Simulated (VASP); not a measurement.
# Cu (P2_1/m) in VASP: single point with PBEsol

Aim: the single point of Cu with PBEsol.

Program: VASP 6.6.1. These are calculated values, not measurements. Logs are shortened: lines on timing, memory, paths and dates and some standing lists are left out, and cuts for length are marked.

### 1 The cell of the first run

It takes space group P2_1/m (No. 11, monoclinic). The conventional cell has a = 2.521 Å, b = 4.117 Å, c = 2.521 Å, α = 90.00°, β = 120.00°, γ = 90.00°. Cu (site symmetry m) has 12 Cu at 2.33 to 2.77 Å within 3.1 Å.

### 2 Single point, PBEsol (atoms displaced along a vibrational mode)

File INCAR:

```
SYSTEM = Cu
ALGO = Fast ; EDIFF = 1E-6
ENCUT = 520 ; GGA = PS
ISIF = 2 ; ISMEAR = 0
LASPH = .True. ; LCHARG = .False.
LREAL = .False. ; LWAVE = .False.
NBANDS = 18 ; NELM = 100
PREC = Accurate ; SIGMA = 0.15
```

File KPOINTS:

```
k-points
0
Gamma
  30 30 14
  0 0 0
```

File POSCAR:

```
Cu
1.0
    2.5205910259      0.0000000000      0.0000000000
   -1.2602955130      2.1828958610      0.0000000000
    0.0000000000      0.0000000000      4.1165232698
Cu
2
Direct
    0.4225981120      0.6666666667      0.2500000000
    0.5774018880      0.3333333333      0.7500000000
```

Potentials or basis: VASP PAW PBE potentials, release 64 (Cu).

Run with:

```
cat potpaw_PBE.64/Cu/POTCAR > POTCAR
mpirun -np 1 vasp_std > vasp.out
```

OUTCAR:

```text
SYSTEM = Cu
   EDIFF = 1E-6
   ENCUT = 520
   GGA = PS
   ISIF = 2
   ISMEAR = 0
   LASPH = .True.
   LREAL = .False.
   NELM = 100
   PREC = Accurate

 ion  position               nearest neighbor table
   1  0.423  0.667  0.250-   2 2.33   2 2.33   2 2.56   2 2.56   2 2.77   2 2.77
   2  0.577  0.333  0.750-   1 2.33   1 2.33   1 2.56   1 2.56   1 2.77   1 2.77

  LATTYP: Found a hexagonal cell.
 ALAT       =     2.5205910259
 C/A-ratio  =     1.6331579489

  Lattice vectors:

 A1 = (   2.5205910259,   0.0000000000,   0.0000000000)
 A2 = (  -1.2602955130,   2.1828958610,   0.0000000000)
 A3 = (   0.0000000000,   0.0000000000,   4.1165232698)

Analysis of symmetry for initial positions (statically):
=====================================================================
 Subroutine PRICEL returns:
 Original cell was already a primitive cell.

 Routine SETGRP: Setting up the symmetry group for a
 hexagonal supercell.

 Subroutine GETGRP returns: Found  4 space group operations
 (whereof  2 operations were pure point group operations)
 out of a pool of 24 trial point group operations.

The static configuration has the point symmetry S_2 .
 The point group associated with its full space group is C_2h.

Analysis of symmetry for dynamics (positions and initial velocities):
=====================================================================
 Subroutine PRICEL returns:
 Original cell was already a primitive cell.

 Routine SETGRP: Setting up the symmetry group for a
 hexagonal supercell.

 Subroutine GETGRP returns: Found  4 space group operations
 (whereof  2 operations were pure point group operations)
 out of a pool of 24 trial point group operations.

The dynamic configuration has the point symmetry S_2 .
 The point group associated with its full space group is C_2h.

 Subroutine INISYM returns: Found  4 space group operations
 (whereof  2 operations are pure point group operations),
 and found     1 'primitive' translations

----------------------------------------------------------------------------------------

                                     Primitive cell

  volume of cell :      22.6499

  direct lattice vectors                    reciprocal lattice vectors
     2.520591026  0.000000000  0.000000000     0.396732350  0.229053529  0.000000000
    -1.260295513  2.182895861  0.000000000     0.000000000  0.458107058  0.000000000
     0.000000000  0.000000000  4.116523270     0.000000000  0.000000000  0.242923442

  length of vectors
     2.520591026  2.520591026  4.116523270     0.458107058  0.458107058  0.242923442

  position of ions in fractional coordinates (direct lattice)
     0.422598112  0.666666667  0.250000000
     0.577401888  0.333333333  0.750000000

  ion indices of the primitive-cell ions
   primitive index   ion index
                 1           1
                 2           2

----------------------------------------------------------------------------------------

 KPOINTS: k-points

Automatic generation of k-mesh.
 Grid dimensions read from file:
 generate k-points for:   30   30   14

 Generating k-lattice:

  Cartesian coordinates                     Fractional coordinates (reciprocal lattice)
     0.013224412  0.007635118  0.000000000     0.033333333  0.000000000  0.000000000
     0.000000000  0.015270235  0.000000000     0.000000000  0.033333333  0.000000000
     0.000000000  0.000000000  0.017351674     0.000000000  0.000000000  0.071428571

  Length of vectors
     0.015270235  0.015270235  0.017351674

  Shift w.r.t. Gamma in fractional coordinates (k-lattice)
     0.000000000  0.000000000  0.000000000

 Subroutine IBZKPT returns following result:
 ===========================================

 Found   3616 irreducible k-points:

 Following reciprocal coordinates:
            Coordinates               Weight
  0.000000  0.000000  0.000000      1.000000
  0.033333  0.000000  0.000000      2.000000
  0.000000  0.033333  0.000000      2.000000
 -0.033333  0.033333  0.000000      2.000000
  0.066667  0.000000  0.000000      2.000000
  0.000000  0.066667  0.000000      2.000000
[... 16 lines left out ...]
  0.266667 -0.000000  0.000000      2.000000
  0.000000  0.266667  0.000000      2.000000
 [... further k-points ...]
   k-points           NKPTS =   3616   k-points in BZ     NKDIM =   3616   number of bands    NBANDS=     18
   number of dos      NEDOS =    301   number of ions     NIONS =      2
   total plane-waves  NPLWV =  12800
   dimension x,y,z NGX =    20 NGY =   20 NGZ =   32
   dimension x,y,z NGXF=    40 NGYF=   40 NGZF=   64
   ions per type =               2
   NGX,Y,Z   is equivalent  to a cutoff of  13.19, 13.19, 12.92 a.u.
   NGXF,Y,Z  is equivalent  to a cutoff of  26.38, 26.38, 25.85 a.u.
 SYSTEM =  Cu
   PREC   = accura    normal or accurate (medium, high low for compatibility)
   ISTART =      0    job   : 0-new  1-cont  2-samecut
   ICHARG =      2    charge: 1-file 2-atom 10-const
   ISPIN  =      1    spin polarized calculation?
   LNONCOLLINEAR =      F non collinear calculations
   LSORBIT =      F    spin-orbit coupling
   LASPH  =      T    aspherical Exc in radial PAW
   ENCUT  =  520.0 eV  38.22 Ry    6.18 a.u.   4.69  4.69  7.65*2*pi/ulx,y,z
   NELM   =    100;   NELMIN=  2; NELMDL= -5     # of ELM steps
   EDIFF  = 0.1E-05   stopping-criterion for ELM
   LREAL  =      F    real-space projection
   EDIFFG = 0.1E-04   stopping-criterion for IOM
   NSW    =      0    number of steps for IOM
   IBRION =     -1    ionic relax: 0-MD 1-quasi-New 2-CG
   NFREE  =      0    steps in history (QN), initial steepest desc. (CG)
   ISIF   =      2    stress and relaxation
   ISYM   =      2    0-nonsym 1-usesym 2-fastsym
   POTIM  = 0.5000    time-step for ionic-motion
   TEBEG  =    0.0;   TEEND  =   0.0 temperature during run
   PSTRESS=    0.0 pullay stress
   NELECT =      22.0000    total number of electrons
   NUPDOWN=      -1.0000    fix difference up-down
   EMIN   =  10.00;   EMAX   =-10.00  energy-range for DOS
   EFERMI =   0.00;   METHOD = LEGACY
   ISMEAR =     0;   SIGMA  =   0.15  broadening in eV -4-tet -1-fermi 0-gaus
   EFERMI_NEDOS =   21; number of points for ismear=-14 and -15
   IALGO  =     68    algorithm
   IMIX   =      4    mixing-type and parameters
     AMIX     =   0.40;   BMIX     =  1.00
     AMIX_MAG =   1.60;   BMIX_MAG =  1.00
  volume/ion in A,a.u.               =      11.32        76.42
  Fermi-wavevector in a.u.,A,eV,Ry     =   1.621289  3.063792 35.763969  2.628578
  Thomas-Fermi vector in A             =   2.715089
   LORBIT       =      0    0 simple, 1 ext, 2 COOP (PROOUT), +10 PAW based schemes
   GGA     = PS    functional components
   LHFCALC =     F    Hartree Fock is set to
   AEXX    =    0.0000 exact exchange contribution
   IVDW    =     0    specifies the selected vdW correction
   LEPSILON=     F    determine dielectric tensor
   LRPA    =     F    only Hartree local field effects (RPA)
 non-spin polarized calculation
 RMM-DIIS sequential band-by-band and
 Gauss-broadening in eV      SIGMA  =   0.15
  energy-cutoff  :      520.00
  volume of cell :       22.65
 maximum number of plane-waves:       628
   NGX =  9   NGY =  9   NGZ = 15

 number of electron      21.9999989 magnetization

 Free energy of the ion-electron system (eV)
  ---------------------------------------------------
  ext. energy  EPLUGINS =         0.00000000
  ---------------------------------------------------
  free energy    TOTEN  =        -8.45983765 eV

  energy without entropy =       -8.45346513  energy(sigma->0) =       -8.45665139

 E-fermi :   7.9182     XC(G=0): -13.1464

 val. band max:        7.9150741276   @ k =  -0.1333   0.0667   0.0714
 cond. band min:       7.9198595176   @ k =  -0.4667   0.4667   0.0000
 fundamental gap:      0.0047853900
 Fermi energy:         7.9182059867

 k-point     1 :       0.0000    0.0000    0.0000
  band No.  band energies     occupation
      1      -1.7753      2.00000
      2       2.6417      2.00000
      3       4.3471      2.00000
      4       4.7760      2.00000
      5       5.0015      2.00000
      6       5.0259      2.00000
[... 10 lines left out ...]
     17      31.9262      0.00000
     18      32.3872      0.00000

 k-point     2 :       0.0333    0.0000    0.0000
  band No.  band energies     occupation
      1      -1.7385      2.00000
      2       2.6625      2.00000
      3       4.3486      2.00000
      4       4.7897      2.00000
      5       4.9943      2.00000
      6       5.0216      2.00000
[... 10 lines left out ...]
     17      32.3104      0.00000
     18      32.5297      0.00000

 k-point     3 :       0.0000    0.0333    0.0000
  band No.  band energies     occupation
      1      -1.7382      2.00000
      2       2.6647      2.00000
      3       4.3524      2.00000
      4       4.7730      2.00000
      5       5.0076      2.00000
      6       5.0202      2.00000
[... 10 lines left out ...]
     17      32.5298      0.00000
     18      32.8277      0.00000

 k-point     4 :      -0.0333    0.0333    0.0000
  band No.  band energies     occupation
      1      -1.7381      2.00000
      2       2.6650      2.00000
      3       4.3495      2.00000
      4       4.7706      2.00000
      5       5.0071      2.00000
      6       5.0158      2.00000
[... 375 lines left out ...]
      4       4.3483      2.00000
      5       4.5560      2.00000
      6       4.7007      2.00000
[... 10 lines left out ...]
     17      27.1511      0.00000
     18      28.8149      0.00000

 k-point    23 :       0.2667   -0.0000    0.0000
  band No.  band energies     occupation
      1       0.3998      2.00000
      2       3.3147      2.00000
      3       3.6968      2.00000
      4       4.3345      2.00000
      5       4.8150      2.00000
      6       4.8862      2.00000
[... 10 lines left out ...]
     17      26.1295      0.00000
     18      28.7405      0.00000

 k-point    24 :       0.0000    0.2667    0.0000
  band No.  band energies     occupation
      1       0.4413      2.00000
      2       3.5924      2.00000
      3       3.9500      2.00000
      4       4.2781      2.00000
      5       4.4724      2.00000
      6       4.8408      2.00000
[... 10 lines left out ...]
     17      25.8368      0.00000
     18      27.4492      0.00000

 [... further k-points ...]
[... 5 lines left out ...]
  --------------------------------------------------------------------------------------
  -------------------------------------------------------------------------------------
  Total       -0.0937501      0.1871932      1.5248941     -0.7249164      0.0000000      0.0000000
  in kB       -6.6315679     13.2414201    107.8659315    -51.2781734      0.0000000      0.0000000
  external PRESSURE =      38.1585946 kB  Pullay stress =       0.0000000 kB

 VOLUME and BASIS-vectors are now :
 -----------------------------------------------------------------------------
  energy-cutoff  :      520.00
  volume of cell :       22.65
      direct lattice vectors                 reciprocal lattice vectors
     2.520591026  0.000000000  0.000000000     0.396732350  0.229053529  0.000000000
    -1.260295513  2.182895861  0.000000000     0.000000000  0.458107058  0.000000000
     0.000000000  0.000000000  4.116523270     0.000000000  0.000000000  0.242923442

 POSITION                                       TOTAL-FORCE (eV/Angst)
 -----------------------------------------------------------------------------------
      0.22500      1.45526      1.02913        -0.598950      0.406779     -0.000000
      1.03530      0.72763      3.08739         0.598950     -0.406779      0.000000
 -----------------------------------------------------------------------------------
    total drift:                               -0.000000     -0.000000      0.000000

  FREE ENERGIE OF THE ION-ELECTRON SYSTEM (eV)
  ---------------------------------------------------
  free  energy   TOTEN  =        -8.4598376478 eV

  energy  without entropy=       -8.4534651311  energy(sigma->0) =       -8.45665139
```

Run time: 37 min. Hardware: 1 thread of Intel Xeon 8259CL, shared host; peak memory 1.2 GiB.

Results:

```
Free energy            : -8.4598 eV
Pressure               : 3.8 GPa
Largest force          : 0.724 eV/Å
Band gap on the k mesh : zero (bands 11 and 12 overlap by 6.16 eV)
```

Forces on the atoms (eV/Å):
```
Cu  -0.599  0.407  0.000
Cu   0.599 -0.407  0.000
```

Caveat: the cell differs from its parent crystal (atoms displaced along a vibrational mode); the stress differs along the axes, from -1 to 11 GPa; the PAW data sets were made with another functional, which shifts forces and pressure a little.
